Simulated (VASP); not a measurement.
A run of VASP 6.6.1 is set up as follows.

Contents of INCAR:

```
SYSTEM = CuO2
ALGO = Normal
EDIFF = 1E-6
ENCUT = 520
GGA = PE
ISIF = 2
ISMEAR = -1
LASPH = .True.
LCHARG = .False.
LREAL = .False.
LWAVE = .False.
NBANDS = 18
NELM = 60
PREC = Accurate
SIGMA = 0.06122561905347299
```

Contents of KPOINTS:

```
k-points
0
Gamma
  20 20 20
  0 0 0
```

Contents of POSCAR:

```
CuO2
1.0
    0.0000000000      2.3674778472      2.3674778472
    2.3674778472      0.0000000000      2.3674778472
    2.3674778472      2.3674778472      0.0000000000
Cu O
1 2
Direct
    0.0000000000      0.0000000000      0.0000000000
    0.2500000000      0.2500000000      0.2500000000
    0.7500000000      0.7500000000      0.7500000000
```

Potentials or basis: VASP PAW PBE potentials, release 64 (Cu, O).

Launch:

```bash
$ cat potpaw_PBE.64/Cu/POTCAR potpaw_PBE.64/O/POTCAR > POTCAR
$ mpirun -np 1 vasp_std > vasp.out
```

(1) Estimate the pressure.

(2) Predict the band gap on the k mesh.

Answers

(1) 13.0 GPa.

(2) zero (an odd number of electrons rules out a gap without spin polarisation).

Caveat: the cell stands under pressure; an odd number of electrons without spin polarisation forces a metal; a magnetic or distorted state may lie lower; semilocal functionals often make such compounds metallic where correlation or magnetic order opens a gap, which also shifts bond lengths.

Time and hardware: the PBE single point behind this (3 atoms in its input) took 97 s on one MPI rank of Intel Xeon 6975P-C (Granite Rapids). The host was shared, so the time is rough.
